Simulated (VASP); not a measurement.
# Si7O16 (a cell with a defect) in VASP: relaxation of the atoms with PBE+D3(BJ)

Aim: the relaxation of the atoms of Si7O16 (a cell with a defect) with PBE+D3(BJ).

Program: VASP 6.6.1. These are calculated values, not measurements. Logs are shortened: lines on timing, memory, paths and dates and some standing lists are left out, and cuts for length are marked.

### 1 The cell of the first run

The cell holds a defect, 23 atoms: a = 5.877 Å, b = 5.877 Å, c = 5.320 Å, α = 90.00°, β = 90.00°, γ = 90.00°.

### 2 Relaxation of the atoms, PBE+D3(BJ)

The input, INCAR:

```
SYSTEM = Si7O16
PREC = Accurate
ENCUT = 520
EDIFF = 1E-6
ISMEAR = -1
SIGMA = 0.05
LREAL = Auto
LASPH = .TRUE.
NELM = 80
ALGO = Normal
ISIF = 2
LWAVE = .FALSE.
LCHARG = .FALSE.
GGA = PE
IVDW = 12
IBRION = 2
NSW = 80
EDIFFG = -0.03
```

The input, KPOINTS:

```
Automatic mesh
0
G
  2 2 3
  0 0 0
```

The input, POSCAR:

```
Si7O16
1.0
   -4.1560000000     -4.1560000000      0.0000000000
    4.1560000000     -4.1560000000      0.0000000000
    0.0000000000      0.0000000000      5.3202000000
Si O
7 16
Direct
    0.5033043000      0.5016053000     -0.0009310000
    0.0003119000      0.5040155000      0.2471411000
   -0.0112329000      0.5009897000      0.7500033000
   -0.0080825000     -0.0005778000      0.0041624000
    0.5067531000      0.0028513000      0.2396486000
    0.0014264000      0.0034508000      0.4952952000
    0.5059335000     -0.0054488000      0.7541757000
    0.1929708000      0.5126757000      0.0097601000
    0.0042178000      0.1931199000      0.2426942000
    0.8185186000      0.4902823000     -0.0003203000
   -0.0026136000      0.8149942000      0.2516485000
    0.1975987000      0.5006627000      0.4954780000
   -0.0002102000      0.1922074000      0.7528784000
    0.8088399000      0.4996074000      0.4904678000
    0.0049235000      0.8093840000      0.7428144000
    0.6959264000      0.0020201000      0.0041145000
    0.4910803000      0.7005579000      0.2417976000
    0.3110470000     -0.0057305000     -0.0105057000
    0.4983499000      0.3020083000      0.2570450000
    0.6840721000      0.0004031000      0.4926867000
    0.5073109000      0.6954390000      0.7417244000
    0.3123836000     -0.0029020000      0.4952419000
    0.4930426000      0.3066511000      0.7545556000
```

Potentials or basis: VASP PAW PBE potentials, release 64 (Si, O).

Started as:

```
$ cat potpaw_PBE.64/Si/POTCAR potpaw_PBE.64/O/POTCAR > POTCAR
$ mpirun -np 1 vasp_std > vasp.out
```

OUTCAR:

```text
SYSTEM = Si7O16
   PREC = Accurate
   ENCUT = 520
   EDIFF = 1E-6
   ISMEAR = -1
   LREAL = Auto
   LASPH = .TRUE.
   NELM = 80
   ISIF = 2
   GGA = PE
   IVDW = 12
   IBRION = 2
   NSW = 80
   EDIFFG = -0.03
 IVDW          = 12

 ion  position               nearest neighbor table
   1  0.503  0.502  0.999-  23 1.73  17 1.74  21 1.78  19 1.81   8 1.83  10 1.85   3 3.15
   2  0.000  0.504  0.247-   8 1.70  10 1.70  14 1.72  12 1.76   9 1.83  11 1.83   3 2.65   3 2.68

   3  0.989  0.501  0.750-  10 1.66  14 1.74  15 1.82  13 1.82  12 1.83   8 1.83   2 2.65   2 2.68
                             1 3.15
   4  0.992  0.999  0.004-  11 1.71   9 1.71  16 1.74  13 1.75  15 1.79  18 1.88   6 2.61   6 2.71
                             5 3.11
   5  0.507  0.003  0.240-  16 1.68  20 1.70  18 1.76  19 1.76  22 1.78  17 1.78   7 2.58   7 2.74
                             4 3.11
   6  0.001  0.003  0.495-  11 1.71  15 1.74   9 1.75  13 1.76  22 1.83  20 1.87   4 2.61   4 2.71

   7  0.506  0.995  0.754-  18 1.70  16 1.74  20 1.74  21 1.76  22 1.79  23 1.84   5 2.58   5 2.74

   8  0.193  0.513  0.010-   2 1.70   1 1.83   3 1.83
   9  0.004  0.193  0.243-   4 1.71   6 1.75   2 1.83
  10  0.819  0.490  1.000-   3 1.66   2 1.70   1 1.85
  11  0.997  0.815  0.252-   6 1.71   4 1.71   2 1.83
  12  0.198  0.501  0.495-   2 1.76   3 1.83
  13  1.000  0.192  0.753-   4 1.75   6 1.76   3 1.82
  14  0.809  0.500  0.490-   2 1.72   3 1.74
  15  0.005  0.809  0.743-   6 1.74   4 1.79   3 1.82
  16  0.696  0.002  0.004-   5 1.68   7 1.74   4 1.74
  17  0.491  0.701  0.242-   1 1.74   5 1.78
  18  0.311  0.994  0.989-   7 1.70   5 1.76   4 1.88
  19  0.498  0.302  0.257-   5 1.76   1 1.81
  20  0.684  0.000  0.493-   5 1.70   7 1.74   6 1.87
  21  0.507  0.695  0.742-   7 1.76   1 1.78
  22  0.312  0.997  0.495-   5 1.78   7 1.79   6 1.83
  23  0.493  0.307  0.755-   1 1.73   7 1.84

  LATTYP: Found a simple tetragonal cell.
 ALAT       =     5.8774715652
 C/A-ratio  =     0.9051851533

  Lattice vectors:

 A1 = (  -4.1560000000,  -4.1560000000,   0.0000000000)
 A2 = (   4.1560000000,  -4.1560000000,   0.0000000000)
 A3 = (   0.0000000000,   0.0000000000,   5.3202000000)

Analysis of symmetry for initial positions (statically):
=====================================================================
 Subroutine PRICEL returns:
 Original cell was already a primitive cell.

 Routine SETGRP: Setting up the symmetry group for a
 simple tetragonal supercell.

 Subroutine GETGRP returns: Found  1 space group operations
 (whereof  1 operations were pure point group operations)
 out of a pool of 16 trial point group operations.

The static configuration has the point symmetry C_1 .

Analysis of symmetry for dynamics (positions and initial velocities):
=====================================================================
 Subroutine PRICEL returns:
 Original cell was already a primitive cell.

 Routine SETGRP: Setting up the symmetry group for a
 simple tetragonal supercell.

 Subroutine GETGRP returns: Found  1 space group operations
 (whereof  1 operations were pure point group operations)
 out of a pool of 16 trial point group operations.

The dynamic configuration has the point symmetry C_1 .

 Subroutine INISYM returns: Found  1 space group operations
 (whereof  1 operations are pure point group operations),
 and found     1 'primitive' translations

----------------------------------------------------------------------------------------

                                     Primitive cell

  volume of cell :     183.7846

  direct lattice vectors                    reciprocal lattice vectors
    -4.156000000 -4.156000000  0.000000000    -0.120307988 -0.120307988  0.000000000
     4.156000000 -4.156000000  0.000000000     0.120307988 -0.120307988  0.000000000
     0.000000000  0.000000000  5.320200000     0.000000000  0.000000000  0.187962859

  length of vectors
     5.877471565  5.877471565  5.320200000     0.170141189  0.170141189  0.187962859

  position of ions in fractional coordinates (direct lattice)
     0.503304300  0.501605300  0.999069000
     0.000311900  0.504015500  0.247141100
     0.988767100  0.500989700  0.750003300
     0.991917500  0.999422200  0.004162400
     0.506753100  0.002851300  0.239648600
     0.001426400  0.003450800  0.495295200
[... 15 lines left out ...]
     0.312383600  0.997098000  0.495241900
     0.493042600  0.306651100  0.754555600

  ion indices of the primitive-cell ions
   primitive index   ion index
                 1           1
                 2           2
                 3           3
                 4           4
                 5           5
                 6           6
[... 15 lines left out ...]
                22          22
                23          23

----------------------------------------------------------------------------------------

 KPOINTS: Automatic mesh

Automatic generation of k-mesh.
 Grid dimensions read from file:
 generate k-points for:    2    2    3

 Generating k-lattice:

  Cartesian coordinates                     Fractional coordinates (reciprocal lattice)
    -0.060153994 -0.060153994  0.000000000     0.500000000  0.000000000  0.000000000
     0.060153994 -0.060153994  0.000000000     0.000000000  0.500000000  0.000000000
     0.000000000  0.000000000  0.062654286     0.000000000  0.000000000  0.333333333

  Length of vectors
     0.085070594  0.085070594  0.062654286

  Shift w.r.t. Gamma in fractional coordinates (k-lattice)
     0.000000000  0.000000000  0.000000000

 Subroutine IBZKPT returns following result:
 ===========================================

 Found      8 irreducible k-points:

 Following reciprocal coordinates:
            Coordinates               Weight
  0.000000  0.000000  0.000000      1.000000
  0.500000  0.000000  0.000000      1.000000
  0.000000  0.500000  0.000000      1.000000
  0.500000  0.500000  0.000000      1.000000
  0.000000  0.000000  0.333333      2.000000
  0.500000  0.000000  0.333333      2.000000
  0.000000  0.500000  0.333333      2.000000
  0.500000  0.500000  0.333333      2.000000
   k-points           NKPTS =      8   k-points in BZ     NKDIM =      8   number of bands    NBANDS=     74
   number of dos      NEDOS =    301   number of ions     NIONS =     23
   total plane-waves  NPLWV =  92160
   dimension x,y,z NGX =    48 NGY =   48 NGZ =   40
   dimension x,y,z NGXF=    96 NGYF=   96 NGZF=   80
   ions per type =               7  16
   NGX,Y,Z   is equivalent  to a cutoff of  13.58, 13.58, 12.50 a.u.
   NGXF,Y,Z  is equivalent  to a cutoff of  27.15, 27.15, 25.00 a.u.
 SYSTEM =  Si7O16
   PREC   = accura    normal or accurate (medium, high low for compatibility)
   ISTART =      0    job   : 0-new  1-cont  2-samecut
   ICHARG =      2    charge: 1-file 2-atom 10-const
   ISPIN  =      1    spin polarized calculation?
   LNONCOLLINEAR =      F non collinear calculations
   LSORBIT =      F    spin-orbit coupling
   LASPH  =      T    aspherical Exc in radial PAW
   ENCUT  =  520.0 eV  38.22 Ry    6.18 a.u.  10.93 10.93  9.89*2*pi/ulx,y,z
   NELM   =     80;   NELMIN=  2; NELMDL= -5     # of ELM steps
   EDIFF  = 0.1E-05   stopping-criterion for ELM
   LREAL  =      T    real-space projection
   EDIFFG = -.3E-01   stopping-criterion for IOM
   NSW    =     80    number of steps for IOM
   IBRION =      2    ionic relax: 0-MD 1-quasi-New 2-CG
   NFREE  =      1    steps in history (QN), initial steepest desc. (CG)
   ISIF   =      2    stress and relaxation
   ISYM   =      2    0-nonsym 1-usesym 2-fastsym
   POTIM  = 0.5000    time-step for ionic-motion
   TEBEG  =    0.0;   TEEND  =   0.0 temperature during run
   PSTRESS=    0.0 pullay stress
   NELECT =     124.0000    total number of electrons
   NUPDOWN=      -1.0000    fix difference up-down
   EMIN   =  10.00;   EMAX   =-10.00  energy-range for DOS
   EFERMI =   0.00;   METHOD = LEGACY
   ISMEAR =    -1;   SIGMA  =   0.05  broadening in eV -4-tet -1-fermi 0-gaus
   EFERMI_NEDOS =   21; number of points for ismear=-14 and -15
   IALGO  =     38    algorithm
   IMIX   =      4    mixing-type and parameters
     AMIX     =   0.40;   BMIX     =  1.00
     AMIX_MAG =   1.60;   BMIX_MAG =  1.00
  volume/ion in A,a.u.               =       7.99        53.92
  Fermi-wavevector in a.u.,A,eV,Ry     =   1.435861  2.713384 28.051086  2.061697
  Thomas-Fermi vector in A             =   2.555113
   LORBIT       =      0    0 simple, 1 ext, 2 COOP (PROOUT), +10 PAW based schemes
   GGA     = PE    functional components
   LHFCALC =     F    Hartree Fock is set to
   AEXX    =    0.0000 exact exchange contribution
   IVDW    =    12    specifies the selected vdW correction
   LEPSILON=     F    determine dielectric tensor
   LRPA    =     F    only Hartree local field effects (RPA)
 conjugate gradient relaxation of ions
 non-spin polarized calculation
  energy-cutoff  :      520.00
  volume of cell :      183.78
 maximum number of plane-waves:      4996
 NGX is ok and might be reduce to    48

--------------------------------------- Ionic step        1  -------------------------------------------

 number of electron     124.0000013 magnetization

 Free energy of the ion-electron system (eV)
  ---------------------------------------------------
  ext. energy  EPLUGINS =         0.00000000
  ---------------------------------------------------
  free energy    TOTEN  =      -164.10811235 eV

  energy without entropy =     -164.01003328  energy(sigma->0) =     -164.05907281

------------------------ aborting loop because EDIFF is reached ----------------------------------------

 Edisp (eV)   -4.98251

 E8    (eV) :    -1.6826

  FORCE on cell =-STRESS in cart. coord.  units (eV):
  Direction    XX          YY          ZZ          XY          YZ          ZX
  --------------------------------------------------------------------------------------
  -------------------------------------------------------------------------------------
  Total      13.51308    13.25763    12.24092     2.18479     0.99862     1.14513
  in kB     117.80286   115.57592   106.71255    19.04631     8.70567     9.98288
  external pressure =      113.36 kB  Pullay stress =        0.00 kB
[... 160 lines left out ...]
  FREE ENERGIE OF THE ION-ELECTRON SYSTEM (eV)
  ---------------------------------------------------
  free  energy   TOTEN  =      -170.2095532543 eV

  energy  without entropy=     -170.1040461173  energy(sigma->0) =     -170.15679969

[... ionic steps 4 to 15 ...]

--------------------------------------- Ionic step       16  -------------------------------------------

 number of electron     123.9999949 magnetization

------------------------ aborting loop because EDIFF is reached ----------------------------------------

 Edisp (eV)   -4.98217

 E8    (eV) :    -1.6825
[... 111 lines left out ...]
  energy  without entropy=     -170.3813536063  energy(sigma->0) =     -170.43589437

--------------------------------------- Ionic step       18  -------------------------------------------

 number of electron     123.9999947 magnetization

 Free energy of the ion-electron system (eV)
  ---------------------------------------------------
  ext. energy  EPLUGINS =         0.00000000
  ---------------------------------------------------
  free energy    TOTEN  =      -165.50846782 eV

  energy without entropy =     -165.39969193  energy(sigma->0) =     -165.45407987

 E-fermi :   6.5313     XC(G=0): -12.0305

 val. band max:        6.5075234330   @ k =   0.5000   0.5000   0.0000
 cond. band min:       6.5520995714   @ k =   0.0000   0.0000   0.0000
 fundamental gap:      0.0445761384
 Fermi energy:         6.5313385336

 k-point     1 :       0.0000    0.0000    0.0000
  band No.  band energies     occupation
      1     -15.5563      2.00000
      2     -13.9001      2.00000
      3     -13.2993      2.00000
      4     -13.0309      2.00000
      5     -12.8720      2.00000
      6     -12.5163      2.00000
[... 659 lines left out ...]
  FREE ENERGIE OF THE ION-ELECTRON SYSTEM (eV)
  ---------------------------------------------------
  free  energy   TOTEN  =      -170.4906210685 eV

  energy  without entropy=     -170.3818451746  energy(sigma->0) =     -170.43623312

 reached required accuracy - stopping structural energy minimisation
```

Wall time 36 min (1 thread of Intel Xeon Platinum 8175M at 2.50GHz (Skylake/Cascade Lake), shared host); peak memory 0.36 GiB.

Results:

```
Free energy                  : -170.4906 eV
Energy gained by relaxing    : 60.9 meV/atom
Ionic steps                  : 18
Pressure after relaxing      : 11.0 GPa
Largest force after relaxing : 0.026 eV/Å
Band gap on the k mesh       : zero (bands 62 and 63 overlap by 0.15 eV)
Dispersion energy per atom   : -0.217 eV
```

Forces on the atoms (eV/Å):
```
Si   0.003  0.000 -0.001
Si  -0.006 -0.009 -0.015
Si   0.001 -0.002  0.006
Si  -0.007 -0.002 -0.017
Si   0.010  0.003  0.004
Si  -0.005  0.000  0.015
Si   0.003  0.009 -0.004
O    0.004  0.011  0.009
O    0.019 -0.011 -0.006
O   -0.002 -0.005  0.000
O   -0.020  0.005 -0.001
O   -0.017 -0.009  0.007
O    0.015  0.002  0.004
O    0.009  0.011  0.006
O   -0.006  0.001 -0.003
O   -0.001 -0.004  0.004
O    0.017  0.018  0.006
O    0.006  0.000 -0.015
O   -0.018 -0.001  0.000
O    0.001  0.004 -0.004
O    0.003 -0.013  0.005
O   -0.015 -0.012 -0.003
O    0.003  0.002  0.002
```

Step by step:
| step | energy change (eV) | largest force (eV/Å) | pressure (GPa) |
| --- | --- | --- | --- |
| 1 | 0.0000 | 3.2953 | 11.34 |
| 2 | -0.1068 | 4.3527 | 11.88 |
| 3 | -1.1189 | 1.2436 | 9.53 |
| 4 | -1.3085 | 0.8767 | 10.11 |
| 5 | -1.3268 | 0.6338 | 9.84 |
| 6 | -1.3804 | 0.2658 | 11.04 |
| 7 | -1.3810 | 0.2538 | 10.92 |
| 8 | -1.3913 | 0.1525 | 11.16 |
| 9 | -1.3915 | 0.1389 | 11.13 |
| 10 | -1.3954 | 0.1019 | 11.06 |
| 11 | -1.3954 | 0.1222 | 11.05 |
| 12 | -1.3979 | 0.0762 | 11.00 |
| 13 | -1.3981 | 0.1084 | 10.99 |
| 14 | -1.3991 | 0.0645 | 10.92 |
| 15 | -1.3991 | 0.0589 | 10.93 |
| 16 | -1.3998 | 0.0376 | 10.94 |
| 17 | -1.3998 | 0.0379 | 10.94 |
| 18 | -1.4000 | 0.0256 | 10.99 |

Final structure:
```cif
data_structure
_symmetry_space_group_name_H-M 'P 1'
_symmetry_Int_Tables_number 1
_cell_length_a 5.8775
_cell_length_b 5.8775
_cell_length_c 5.3202
_cell_angle_alpha 90.000
_cell_angle_beta 90.000
_cell_angle_gamma 90.000
_cell_volume 183.78
loop_
_atom_site_label
_atom_site_type_symbol
_atom_site_fract_x
_atom_site_fract_y
_atom_site_fract_z
_atom_site_occupancy
Si1 Si 0.50071 0.50073 0.99782 1
Si2 Si 0.00057 0.50081 0.24797 1
Si3 Si 0.00075 0.50081 0.74777 1
Si4 Si 0.00065 0.00084 0.99801 1
Si5 Si 0.50076 0.00081 0.25018 1
Si6 Si 0.00065 0.00080 0.49790 1
Si7 Si 0.50064 0.00066 0.74572 1
O1 O 0.19481 0.50109 0.99786 1
O2 O 0.00088 0.19498 0.24664 1
O3 O 0.80664 0.50050 0.99781 1
O4 O 0.00028 0.80669 0.24658 1
O5 O 0.18757 0.50118 0.49776 1
O6 O 0.00114 0.19499 0.74921 1
O7 O 0.81375 0.50073 0.49788 1
O8 O 0.00042 0.80662 0.74931 1
O9 O 0.69982 0.00105 0.99783 1
O10 O 0.50157 0.70662 0.23206 1
O11 O 0.30156 0.00042 0.99812 1
O12 O 0.50018 0.29510 0.23231 1
O13 O 0.69722 0.00107 0.49799 1
O14 O 0.50068 0.70641 0.76333 1
O15 O 0.30406 0.00052 0.49789 1
O16 O 0.50059 0.29484 0.76362 1
```

Caveat: the k points lie up to 0.53 Å⁻¹ apart.

The gap in the log of VASP goes by the Fermi energy; the results here count the filled bands.